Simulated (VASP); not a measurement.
Cs3Sc2, 5 atoms in the cell. Symmetry: Pm-3m, No. 221, cubic system. Conventional cell: a = 6.922 Å, b = 6.922 Å, c = 6.922 Å, α = 90.00°, β = 90.00°, γ = 90.00°. Cs (site symmetry 4/mmm) has 2 Sc at 3.46 Å within 4.5 Å. Sc (site symmetry m-3m) has 6 Cs at 3.46 Å within 4.5 Å. The cell was generated, and may not be a known phase.

* Program: VASP 6.6.1
* Task: single point
* Functional: PBE
* Potentials or basis: VASP PAW PBE potentials, release 64 (Cs_sv, Sc_sv)
* Cutoff: 500 eV
* k mesh: 3 × 3 × 3
* Occupations: gaussian, width 0.2 eV
* Spin: no spin polarisation
* Dipole correction: no
* Further INCAR settings: ALGO = Normal; EDIFF = 1e-06; NBANDS = 32

Potentials or basis: VASP PAW PBE potentials, release 64 (Cs_sv, Sc_sv).

Launch:

```sh
$ cat potpaw_PBE.64/Cs_sv/POTCAR potpaw_PBE.64/Sc_sv/POTCAR > POTCAR
$ mpirun -np 1 vasp_std > vasp.out
```

Hardware: 1 thread of Intel(R) Xeon(R) Processor (Emerald Rapids), on a shared host.

Problem. How long does it take, and how much memory?

Solution. Run time: 77 s on 1 thread of Intel(R) Xeon(R) Processor (Emerald Rapids), with other jobs on the host, peak memory 0.35 GiB. Counts: scf iterations 22, k points 4.
